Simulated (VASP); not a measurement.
Set up this calculation in VASP 6.6.1, as the native input.

```yaml
Task: single point
Functional: r2SCAN
Potentials_or_basis: VASP PAW PBE potentials, release 64 (Sn_d, Se)
Cutoff: 550 eV
k_mesh: 6 × 6 × 6
Occupations: fermi-dirac, width 0.01 eV
Spin: no spin polarisation
Dipole_correction: no
Further_INCAR_settings: ALGO = Normal; EDIFF = 1e-06; NBANDS = 17
```

SnSe:

```
CELL_PARAMETERS angstrom
0.00000 3.01000 3.01000
3.01000 0.00000 3.01000
3.01000 3.01000 0.00000
ATOMIC_POSITIONS crystal
Sn 0.00000 0.00000 0.00000
Se 0.50000 0.50000 0.50000
```

These files were run (other wordings do the same):

POSCAR

```
SnSe
1.0
    0.0000000000      3.0100000000      3.0100000000
    3.0100000000      0.0000000000      3.0100000000
    3.0100000000      3.0100000000      0.0000000000
Sn Se
1 1
Direct
    0.0000000000      0.0000000000      0.0000000000
    0.5000000000      0.5000000000      0.5000000000
```

INCAR.step1

```
SYSTEM = SnSe
  ALGO = Normal
  EDIFF = 1E-5
  ENCUT = 550
  GGA = PE
  GGA_COMPAT = .FALSE.
  ISMEAR = -1
  LASPH = .TRUE.
  LCHARG = .FALSE.
  LREAL = .FALSE.
  LWAVE = .TRUE.
  NBANDS = 17
  NELM = 120
  PREC = Accurate
  SIGMA = 0.01
```

INCAR.step2

```
SYSTEM = SnSe
  ALGO = Normal
  EDIFF = 1E-6
  ENCUT = 550
  GGA_COMPAT = .FALSE.
  ISIF = 2
  ISMEAR = -1
  ISTART = 1
  LASPH = .TRUE.
  LCHARG = .TRUE.
  LELF = .TRUE.
  LMIXTAU = .TRUE.
  LREAL = .FALSE.
  LVHAR = .TRUE.
  LWAVE = .FALSE.
  METAGGA = R2SCAN
  NBANDS = 17
  NELM = 120
  PREC = Accurate
  SIGMA = 0.01
```

KPOINTS

```
k-points
0
G
  6 6 6
  0 0 0
```

Potentials or basis: VASP PAW PBE potentials, release 64 (Sn_d, Se).

Command:

```console
$ cat potpaw_PBE.64/Sn_d/POTCAR potpaw_PBE.64/Se/POTCAR > POTCAR
$ cp INCAR.step1 INCAR
$ mpirun -np 1 vasp_std > vasp.out
$ cp INCAR.step2 INCAR
$ mpirun -np 1 vasp_std > vasp.out
```

It gave:

```
Pressure               : -0.4 GPa
Band gap on the k mesh : 0.45 eV
```

Caveat: semilocal functionals underestimate gaps, and a narrow one can read as zero; the PAW data sets were made with another functional, which shifts forces and pressure a little; spin-orbit coupling is left out, which moves the levels of the heavy elements.

Wall time 74 s on 1 thread of Intel Xeon 8481C (shared host), peak memory 0.22 GiB.
